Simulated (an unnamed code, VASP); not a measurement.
**Two plane-wave programs on Si**

The input INCAR:

```
SYSTEM = Si
PREC = Accurate ; ENCUT = 520
EDIFF = 1E-6 ; ISMEAR = 0
SIGMA = 0.15 ; LREAL = .False.
LASPH = .True. ; NELM = 100
ALGO = Normal ; ISIF = 2
LWAVE = .False. ; LCHARG = .False.
GGA = CA ; NBANDS = 16
```

The input KPOINTS:

```
regular mesh
0
Gamma
  14 14 14
  0 0 0
```

The input POSCAR:

```
Si
1.0
    0.0573573666      2.6473542551      4.5885893296
    2.4893660988      0.0000000000      4.6189894388
    2.4320087322      2.6473542551      0.0304001092
Si
4
Direct
    0.7297169282      0.2702830718      0.7297169282
    0.2702830718      0.7297169282      0.2702830718
    0.7744251954      0.7744251954      0.2255748046
    0.2255748046      0.2255748046      0.7744251954
```

Input for the unnamed code:

```yaml
crystal:
  lattice:
    - [0.0573573666, 2.6473542551, 4.5885893296]
    - [2.4893660988, 0.0, 4.6189894388]
    - [2.4320087322, 2.6473542551, 0.0304001092]
  atoms:
    - { symbol: Si, position: [0.7297169282, 0.2702830718, 0.7297169282] }
    - { symbol: Si, position: [0.2702830718, 0.7297169282, 0.2702830718] }
    - { symbol: Si, position: [0.7744251954, 0.7744251954, 0.2255748046] }
    - { symbol: Si, position: [0.2255748046, 0.2255748046, 0.7744251954] }
basis:
  ecutwfc: 420
kpoints:
  mp_grid: { grid: [14, 14, 14] }
hamiltonian:
  xc: lda
scf:
  occupations: { method: gaussian, width: 0.15 }
output:
  forces: true
  stress: true
  eigenvalues: true
```

Change from the starting cell: strain +0.0250 x Voigt [0, 0, 0, 0, 1, 0], atoms carried along.

Alike in both runs: task single point; functional LDA; k mesh 14 × 14 × 14; occupations gaussian, width 0.15 eV; no spin polarisation.

|  | VASP | unnamed code |
| --- | --- | --- |
| version | VASP 6.6.1 | unnamed code |
| potentials or method | VASP PAW LDA potentials, release 64 (Si) | scalar-relativistic, plane waves, PAW |
| plane-wave cutoff (eV) | 520 | 420 |
| valence electrons in the cell | 16 | 16 |

|  | VASP | unnamed code | unnamed code less VASP |
| --- | --- | --- | --- |
| gap on the k mesh at the Fermi level (eV) | none | none | - |
| pressure (GPa) | 0.1 | 0.0 | -0.08 |
| traceless stress, the component that is largest in VASP (GPa) | -1.89 | -1.89 | +0.004 |
| rms of the force components (eV/Å) | 0.007 | 0.007 | -0.0003 |

LDA's correlation is that of Perdew and Zunger in VASP and of Perdew and Wang (1992) in the unnamed code. Atom by atom the forces differ by 0.001 eV/Å (rms over components). A gap of «none» marks a metal or a gap that the smearing closes.

How long it took:

- unnamed code: 32 s of wall time on 1 thread of an Intel Xeon Platinum 8259CL (Skylake/Cascade Lake), started by `dft run input.yaml --threads 1 --pin off --max-ram 2560MiB --backend cpu --events-out ev --progress --plain --runs-dir out`.

Each run was timed once on a shared host, so it is rough. A run may also have computed things that aren't shown. The unnamed code was a development build.
